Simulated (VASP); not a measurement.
# HfHS2 in VASP: a series of runs

Runs on HfHS2. Level: PBE+D3(BJ). Tasks: single point.

All numbers are computed with VASP 6.6.1; they aren't measurements. Logs are shortened: lines on timing, memory, paths and dates and some standing lists are left out, and cuts for length are marked.

## (1) The cell of the first run

The cell holds a slab with vacuum, 4 atoms: a = 3.513 Å, b = 3.513 Å, c = 18.640 Å, α = 90.00°, β = 90.00°, γ = 120.00°.

## (2) Single point, PBE+D3(BJ), collinear spin

File INCAR:

```
SYSTEM = HfHS2
ALGO = Normal
DIPOL = 0.5 0.5 0.330
EDIFF = 1E-6
ENCUT = 400
GGA = PE
GGA_COMPAT = .FALSE.
IDIPOL = 3
ISIF = 2
ISMEAR = 0
ISPIN = 2
IVDW = 12
LASPH = .TRUE.
LCHARG = .TRUE.
LDIPOL = .TRUE.
LELF = .TRUE.
LMAXMIX = 4
LORBIT = 11
LREAL = .FALSE.
LVACPOTAV = .TRUE.
LVHAR = .TRUE.
LWAVE = .FALSE.
MAGMOM = 0 0 0 1
NBANDS = 24
NELM = 200
NELMDL = -8
PREC = Accurate
SIGMA = 0.05
```

File KPOINTS:

```
k-points
0
G
  9 9 1
  0 0 0
```

File POSCAR:

```
HfHS2
1.0
    3.5128933307      0.0000000000      0.0000000000
   -1.7564466654      3.0422548652      0.0000000000
    0.0000000000      0.0000000000     18.6400026297
Hf S H
1 2 1
Direct
    0.0000000000      0.0000000000      0.2988197709
    0.3333333333      0.6666666667      0.3830472973
    0.3333333333      0.6666666667      0.2145922444
    0.3333333333      1.0000000000      0.4250158289
```

Potentials or basis: VASP PAW PBE potentials, release 64 (Hf_pv, S, H).

Command:

```bash
cat potpaw_PBE.64/Hf_pv/POTCAR potpaw_PBE.64/S/POTCAR potpaw_PBE.64/H/POTCAR > POTCAR
mpirun -np 1 vasp_std > vasp.out
```

OUTCAR:

```text
SYSTEM = HfHS2
   EDIFF = 1E-6
   ENCUT = 400
   GGA = PE
   ISIF = 2
   ISMEAR = 0
   ISPIN = 2
   IVDW = 12
   LASPH = .TRUE.
   LORBIT = 11
   LREAL = .FALSE.
   NELM = 200
   NELMDL = -8
   PREC = Accurate
 IVDW          = 12

 ion  position               nearest neighbor table
   1  0.000  0.000  0.299-   2 2.56   2 2.56   2 2.56   3 2.56   3 2.56   3 2.56
   2  0.333  0.667  0.383-   4 1.41   1 2.56   1 2.56   1 2.56
   3  0.333  0.667  0.215-   1 2.56   1 2.56   1 2.56
   4  0.333  0.000  0.425-   2 1.41

  LATTYP: Found a hexagonal cell.
 ALAT       =     3.5128933307
 C/A-ratio  =     5.3061681284

  Lattice vectors:

 A1 = (   3.5128933307,   0.0000000000,   0.0000000000)
 A2 = (  -1.7564466654,   3.0422548652,   0.0000000000)
 A3 = (   0.0000000000,   0.0000000000,  18.6400026297)

Analysis of symmetry for initial positions (statically):
=====================================================================
 Subroutine PRICEL returns:
 Original cell was already a primitive cell.

 Routine SETGRP: Setting up the symmetry group for a
 hexagonal supercell.

 Subroutine GETGRP returns: Found  1 space group operations
 (whereof  1 operations were pure point group operations)
 out of a pool of 24 trial point group operations.

The static configuration has the point symmetry C_1 .

Analysis of symmetry for dynamics (positions and initial velocities):
=====================================================================
 Subroutine PRICEL returns:
 Original cell was already a primitive cell.

 Routine SETGRP: Setting up the symmetry group for a
 hexagonal supercell.

 Subroutine GETGRP returns: Found  1 space group operations
 (whereof  1 operations were pure point group operations)
 out of a pool of 24 trial point group operations.

The dynamic configuration has the point symmetry C_1 .

Analysis of structural, dynamic, and magnetic symmetry:
=====================================================================
 Subroutine PRICEL returns:
 Original cell was already a primitive cell.

 Routine SETGRP: Setting up the symmetry group for a
 hexagonal supercell.

 Subroutine GETGRP returns: Found  1 space group operations
 (whereof  1 operations were pure point group operations)
 out of a pool of 24 trial point group operations.

The overall configuration has the point symmetry C_1 .

 Subroutine INISYM returns: Found  1 space group operations
 (whereof  1 operations are pure point group operations),
 and found     1 'primitive' translations

----------------------------------------------------------------------------------------

                                     Primitive cell

  volume of cell :     199.2079

  direct lattice vectors                    reciprocal lattice vectors
     3.512893331  0.000000000  0.000000000     0.284665632  0.164351779  0.000000000
    -1.756446665  3.042254865  0.000000000     0.000000000  0.328703558  0.000000000
     0.000000000  0.000000000 18.640002630     0.000000000  0.000000000  0.053648061

  length of vectors
     3.512893331  3.512893331 18.640002630     0.328703558  0.328703558  0.053648061

  position of ions in fractional coordinates (direct lattice)
     0.000000000  0.000000000  0.298819771
     0.333333333  0.666666667  0.383047297
     0.333333333  0.666666667  0.214592244
     0.333333333  0.000000000  0.425015829

  ion indices of the primitive-cell ions
   primitive index   ion index
                 1           1
                 2           2
                 3           3
                 4           4

----------------------------------------------------------------------------------------

 KPOINTS: k-points

Automatic generation of k-mesh.
 Grid dimensions read from file:
 generate k-points for:    9    9    1

 Generating k-lattice:

  Cartesian coordinates                     Fractional coordinates (reciprocal lattice)
     0.031629515  0.018261309  0.000000000     0.111111111 -0.000000000  0.000000000
     0.000000000  0.036522618  0.000000000     0.000000000  0.111111111  0.000000000
     0.000000000  0.000000000  0.053648061     0.000000000  0.000000000  1.000000000

  Length of vectors
     0.036522618  0.036522618  0.053648061

  Shift w.r.t. Gamma in fractional coordinates (k-lattice)
     0.000000000  0.000000000  0.000000000

 Subroutine IBZKPT returns following result:
 ===========================================

 Found     41 irreducible k-points:

 Following reciprocal coordinates:
            Coordinates               Weight
  0.000000  0.000000  0.000000      1.000000
  0.111111 -0.000000  0.000000      2.000000
  0.000000  0.111111  0.000000      2.000000
 -0.111111  0.111111  0.000000      2.000000
  0.222222  0.000000  0.000000      2.000000
  0.000000  0.222222  0.000000      2.000000
[... 16 lines left out ...]
  0.333333  0.111111  0.000000      2.000000
 -0.111111  0.444444  0.000000      2.000000
 [... further k-points ...]
   k-points           NKPTS =     41   k-points in BZ     NKDIM =     41   number of bands    NBANDS=     24
   number of dos      NEDOS =    301   number of ions     NIONS =      4
   total plane-waves  NPLWV =  72576
   dimension x,y,z NGX =    24 NGY =   24 NGZ =  126
   dimension x,y,z NGXF=    48 NGYF=   48 NGZF=  252
   ions per type =               1   2   1
   NGX,Y,Z   is equivalent  to a cutoff of  11.36, 11.36, 11.24 a.u.
   NGXF,Y,Z  is equivalent  to a cutoff of  22.72, 22.72, 22.48 a.u.
 SYSTEM =  HfHS2
   PREC   = accura    normal or accurate (medium, high low for compatibility)
   ISTART =      0    job   : 0-new  1-cont  2-samecut
   ICHARG =      2    charge: 1-file 2-atom 10-const
   ISPIN  =      2    spin polarized calculation?
   LNONCOLLINEAR =      F non collinear calculations
   LSORBIT =      F    spin-orbit coupling
   LASPH  =      T    aspherical Exc in radial PAW
   ENCUT  =  400.0 eV  29.40 Ry    5.42 a.u.   5.73  5.73 30.40*2*pi/ulx,y,z
   NELM   =    200;   NELMIN=  2; NELMDL= -8     # of ELM steps
   EDIFF  = 0.1E-05   stopping-criterion for ELM
   LREAL  =      F    real-space projection
[... 7 lines left out ...]
   TEBEG  =    0.0;   TEEND  =   0.0 temperature during run
   PSTRESS=    0.0 pullay stress
   NELECT =      23.0000    total number of electrons
   NUPDOWN=      -1.0000    fix difference up-down
   EMIN   =  10.00;   EMAX   =-10.00  energy-range for DOS
   EFERMI =   0.00;   METHOD = LEGACY
   ISMEAR =     0;   SIGMA  =   0.05  broadening in eV -4-tet -1-fermi 0-gaus
   EFERMI_NEDOS =   21; number of points for ismear=-14 and -15
   IALGO  =     38    algorithm
   IMIX   =      4    mixing-type and parameters
     AMIX     =   0.40;   BMIX     =  1.00
     AMIX_MAG =   1.60;   BMIX_MAG =  1.00
  volume/ion in A,a.u.               =      49.80       336.08
  Fermi-wavevector in a.u.,A,eV,Ry     =   0.797166  1.506425  8.646137  0.635473
  Thomas-Fermi vector in A             =   1.903830
   LORBIT       =     11    0 simple, 1 ext, 2 COOP (PROOUT), +10 PAW based schemes
   GGA     = PE    functional components
   LHFCALC =     F    Hartree Fock is set to
   AEXX    =    0.0000 exact exchange contribution
   IVDW    =    12    specifies the selected vdW correction
   LEPSILON=     F    determine dielectric tensor
   LRPA    =     F    only Hartree local field effects (RPA)
 spin polarized calculation
 Gauss-broadening in eV      SIGMA  =   0.05
  energy-cutoff  :      400.00
  volume of cell :      199.21
 maximum number of plane-waves:      3638
   NGX = 11   NGY = 11   NGZ = 61

 dipolmoment           0.000000      0.000000      0.000024 electrons x Angstroem

 number of electron      22.9999997 magnetization       0.0456874

 dipolmoment           0.000000      0.000000     -0.147184 electrons x Angstroem

 Free energy of the ion-electron system (eV)
  ---------------------------------------------------
  ext. energy  EPLUGINS =         0.00000000
  ---------------------------------------------------
  free energy    TOTEN  =       -24.54869435 eV

  energy without entropy =      -24.54547173  energy(sigma->0) =      -24.54708304

 E-fermi :  -1.4177     XC(G=0):  -3.7784

 val. band max:       -1.4351210851   @ k =   0.3333  -0.1111   0.0000
 cond. band min:      -1.4139776142   @ k =  -0.3333  -0.4444   0.0000
 fundamental gap:      0.0211434709
 Fermi energy:        -1.4176987831

 spin component 1

 k-point     1 :       0.0000    0.0000    0.0000
  band No.  band energies     occupation
      1     -32.5167      1.00000
      2     -32.3223      1.00000
      3     -32.2923      1.00000
      4     -16.9704      1.00000
      5     -14.1142      1.00000
      6      -8.7587      1.00000
[... 15 lines left out ...]
     22       5.3296      0.00000
     23       5.6276      0.00000
[... 575 lines left out ...]
      1     -32.5651      1.00000
      2     -32.4508      1.00000
      3     -32.3657      1.00000
      4     -16.0002      1.00000
      5     -13.4267      1.00000
      6      -9.7185      1.00000
[... 15 lines left out ...]
     22       6.4865      0.00000
     23       7.1183      0.00000

 [... further k-points ...]

 spin component 2

 k-point     1 :       0.0000    0.0000    0.0000
  band No.  band energies     occupation
      1     -32.5107      1.00000
      2     -32.3148      1.00000
      3     -32.2812      1.00000
      4     -16.9618      1.00000
      5     -14.1077      1.00000
      6      -8.7461      1.00000
[... 15 lines left out ...]
     22       5.1693      0.00000
     23       5.6440      0.00000
[... 575 lines left out ...]
      1     -32.5574      1.00000
      2     -32.4443      1.00000
      3     -32.3546      1.00000
      4     -15.9923      1.00000
      5     -13.4205      1.00000
      6      -9.7099      1.00000
[... 15 lines left out ...]
     22       6.4676      0.00000
     23       7.1389      0.00000

 [... further k-points ...]

 [bands above 23 left out]

------------------------ aborting loop because EDIFF is reached ----------------------------------------

 Edisp (eV)   -0.79519

 E8    (eV) :    -0.3519

  FORCE on cell =-STRESS in cart. coord.  units (eV):
  Direction    XX          YY          ZZ          XY          YZ          ZX
  --------------------------------------------------------------------------------------
  -------------------------------------------------------------------------------------
  Total      -0.65804    -0.22273     0.46756     0.58970    -0.38836     0.91531
  in kB      -5.29246    -1.79138     3.76049     4.74281    -3.12351     7.36158
  external pressure =       -1.11 kB  Pullay stress =        0.00 kB

 VOLUME and BASIS-vectors are now :
 -----------------------------------------------------------------------------
  energy-cutoff  :      400.00
  volume of cell :      199.21
      direct lattice vectors                 reciprocal lattice vectors
     3.512893331  0.000000000  0.000000000     0.284665632  0.164351779  0.000000000
    -1.756446665  3.042254865  0.000000000     0.000000000  0.328703558  0.000000000
     0.000000000  0.000000000 18.640002630     0.000000000  0.000000000  0.053648061

 POSITION                                       TOTAL-FORCE (eV/Angst)
 -----------------------------------------------------------------------------------
      0.00000      0.00000      5.57000        -0.457269     -0.232375     -2.054449
     -0.00000      2.02817      7.14000         0.651662      0.867814      1.250932
     -0.00000      2.02817      4.00000        -0.089865      0.066978      0.845292
      1.17096      0.00000      7.92230        -0.104528     -0.702417     -0.041775
 -----------------------------------------------------------------------------------
    total drift:                               -0.000110     -0.000442     -0.001375

  FREE ENERGIE OF THE ION-ELECTRON SYSTEM (eV)
  ---------------------------------------------------
  free  energy   TOTEN  =       -25.3438866270 eV

  energy  without entropy=      -25.3406640080  energy(sigma->0) =      -25.34227532

 vacuum level on the upper side and lower side of the slab         1.950         4.443

 total charge

# of ion       s       p       d       tot
------------------------------------------
    1        0.292   6.449   1.607   8.348
    2        1.316   2.481   0.000   3.797
    3        1.349   2.372   0.000   3.721
    4        0.506   0.033   0.000   0.539
--------------------------------------------------
tot          3.463  11.336   1.607  16.406

 magnetization (x)

# of ion       s       p       d       tot
------------------------------------------
    1        0.000   0.003   0.018   0.021
    2        0.000   0.001   0.000   0.002
    3        0.000   0.002   0.000   0.002
    4        0.001   0.000   0.000   0.001
--------------------------------------------------
tot          0.002   0.006   0.018   0.025
```

Wall time 15 min (1 thread of Oxide Virtual Turin-like, shared host); peak memory 0.4 GiB.

What came out:

```
Free energy                                           : -25.3439 eV
Largest force                                         : 2.118 eV/Å
Net moment                                            : 0.05 μB per cell
Site moments                                          : Hf +0.02; S +0.00; H +0.00 μB
Valence electrons inside the program's atomic spheres : Hf 8.35; S 3.80, 3.72; H 0.54
Dispersion energy per atom                            : -0.199 eV
```

Forces on the atoms (eV/Å):
```
Hf  -0.457 -0.232 -2.054
S    0.652  0.868  1.251
S   -0.090  0.067  0.845
H   -0.105 -0.702 -0.042
```

Caveat: spin-orbit coupling is left out, which moves the levels of the heavy elements.

## (3) Single point, PBE+D3(BJ), collinear spin

File INCAR:

```
  PREC = Accurate
  ENCUT = 400
  EDIFF = 1E-6
  ISMEAR = 0
  SIGMA = 0.05
  LREAL = F
  LASPH = T
  NELM = 200
  ALGO = Normal
  ISIF = 2
  LWAVE = F
  LCHARG = F
  ISPIN = 2
  MAGMOM = 0 0 0 1
  LORBIT = 11
  LMAXMIX = 4
  LDIPOL = T
  IDIPOL = 3
  DIPOL = 0.5 0.5 0.336
  GGA = PE
  IVDW = 12
  NBANDS = 24
  GGA_COMPAT = F
  NELMDL = -8
```

File KPOINTS:

```
Automatic mesh
0
Gamma
  9 9 1
```

POSCAR, as its differences from that of step 2:

```diff
@@ -11,2 +11,2 @@
     0.3333333333      0.6666666667      0.2145922444
-    0.3333333333      1.0000000000      0.4250158289
+    0.3333333333      0.8333333333      0.4493805179
```

Potentials or basis: VASP PAW PBE potentials, release 64 (Hf_pv, S, H).

Command:

```bash
cat potpaw_PBE.64/Hf_pv/POTCAR potpaw_PBE.64/S/POTCAR potpaw_PBE.64/H/POTCAR > POTCAR
mpirun -np 1 vasp_std > vasp.out
```

Run time: 11 min. Hardware: 1 thread of Oxide Virtual Turin-like, shared host; peak memory 0.4 GiB.

The run converged. Its results:

| Quantity | Value |
| --- | --- |
| Free energy | -25.6060 eV |
| Largest force | 1.522 eV/Å |
| Net moment | 0.28 μB per cell |
| Site moments | Hf +0.15; S +0.00, +0.01; H +0.00 μB |
| Valence electrons inside the program's atomic spheres | Hf 8.36; S 3.80, 3.72; H 0.58 |
| Dispersion energy per atom | -0.196 eV |

Forces on the atoms (eV/Å):
```
Hf  -0.093 -0.166 -1.510
S    0.073  0.445  0.346
S   -0.077  0.073  1.196
H    0.098 -0.352 -0.033
```

Levels at points of the mesh, in eV from the Fermi level:
Spin up:
```
           k point  band 9  band 10  band 11  band 12  band 13  band 14  band 15  band 16
(0.00, 0.00, 0.00)   -3.19    -1.89    -1.87     0.33     1.43     2.21     2.58     2.78
```
Spin down:
```tsv
k point	band 7	band 8	band 9	band 10	band 11	band 12	band 13	band 14	band 15	band 16
(0.00, 0.00, 0.00)	-4.02	-3.42	-3.14	-1.85	-1.82	0.42	1.47	2.31	2.67	2.85
```

Caveat: a moment this small can come from the mesh or the smearing; spin-orbit coupling is left out, which moves the levels of the heavy elements.
